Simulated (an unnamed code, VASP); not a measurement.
# CdO in VASP and in the unnamed code

```
Cd O
1.0
     0.00000    2.37630    2.37630
     2.37630    0.00000    2.37630
     2.37630    2.37630    0.00000
Cd O
1 1
Cartesian
  0.0000 0.0000 0.0000
  2.3763 2.3763 2.3763
```

Alike in both runs: task single point; functional r2SCAN; k mesh 8 × 8 × 8; occupations fermi-dirac, width 0.02 eV; no spin polarisation.

|  | VASP | unnamed code |
| --- | --- | --- |
| version | VASP 6.6.1 | unnamed code |
| potentials or method | VASP PAW PBE potentials, release 64 (Cd_sv_GW, O) | plane waves, PAW |
| plane-wave cutoff (eV) | 770 | 500 |
| valence electrons in the cell | 26 | 26 |

```tsv
	VASP	unnamed code	unnamed code less VASP
pressure (GPa)	-4.4	-4.1	+0.37
```

VASP's potentials were made for PBE, not for r2SCAN.

Cost of the runs:

|  | VASP | unnamed code |
| --- | --- | --- |
| wall time | not given | 1.5 s |
| run on | 1 core | 2 threads |
| processor | Intel Xeon Platinum 8375C (Ice Lake) | Arm Neoverse V1 |
| launch command | `mpirun -np 1 vasp_std > vasp.out` | `dft run input.yaml --threads 2 --pin off --max-ram 2764MiB --backend cpu --events-out ev --progress --plain --runs-dir out` |

Each time is that of a single run on a shared host, so it is rough. A time includes anything else that the run computed. The unnamed code was a development build.
